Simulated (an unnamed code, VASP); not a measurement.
## ZnO: VASP beside the unnamed code

Contents of INCAR:

```
ALGO = Normal
EDIFF = 1E-6
ENCUT = 1340
GGA = PE
GGA_COMPAT = F
ISIF = 2
ISMEAR = -1
LASPH = T
LCHARG = F
LREAL = F
LWAVE = F
NBANDS = 16
NELM = 120
PREC = Accurate
SIGMA = 0.02
```

Contents of KPOINTS:

```
k-points
0
Gamma
  10 10 10
```

POSCAR

```
ZnO
1.0
   -0.0331801297      2.1337703963      2.1337703963
    2.1337703963     -0.0331801297      2.1337703963
    2.1005902667      2.1005902667      0.0000000000
Zn O
1 1
Direct
    0.0000000000      0.0000000000      0.0000000000
    0.5000000000      0.5000000000      0.5000000000
```

Input for the unnamed code:

```yaml
crystal:
  lattice:
    - [-0.0331801297, 2.1337703963, 2.1337703963]
    - [2.1337703963, -0.0331801297, 2.1337703963]
    - [2.1005902667, 2.1005902667, 0.0]
  atoms:
    - { symbol: Zn, position: [0.0, 0.0, 0.0] }
    - { symbol: O, position: [0.5, 0.5, 0.5] }
kpoints:
  mp_grid: { grid: [10, 10, 10] }
  band_path:
    path:
      - [0.0, 0.0, 0.0]
      - [0.5, 0.0, 0.5]
      - [0.625, 0.25, 0.625]
      - [0.375, 0.375, 0.75]
      - [0.5, 0.5, 0.5]
      - [0.5, 0.25, 0.75]
    npoints: 1
hamiltonian:
  xc: pbe
scf:
  occupations: { method: fermi_dirac, width: 0.02 }
  n_extra_bands: 4
output:
  forces: true
  stress: true
  eigenvalues: true
```

Change from the starting cell: shear_xy strain -3.1%.

Alike in both runs: task single point; functional PBE; k mesh 10 × 10 × 10; occupations fermi-dirac, width 0.02 eV; no spin polarisation.

|  | VASP | unnamed code |
| --- | --- | --- |
| version | VASP 6.6.1 | unnamed code |
| potentials or method | VASP PAW PBE potentials, release 64 (Zn, O_h) | plane waves, PAW |
| plane-wave cutoff (eV) | 1340 | 420 |
| valence electrons in the cell | 18 | 18 |

The unnamed code gave:

- gap on the k mesh at the Fermi level (eV): 0.92
- pressure (GPa): 8.0
- traceless stress, the component that is largest in VASP (GPa): 2.61

**Question.** Which values does VASP return?

**Answer.** gap on the k mesh at the Fermi level (eV): 0.89; pressure (GPa): 9.0; traceless stress, the component that is largest in VASP (GPa): 2.57.

With one functional, cell and mesh, what is left measures potentials, basis and numerics.
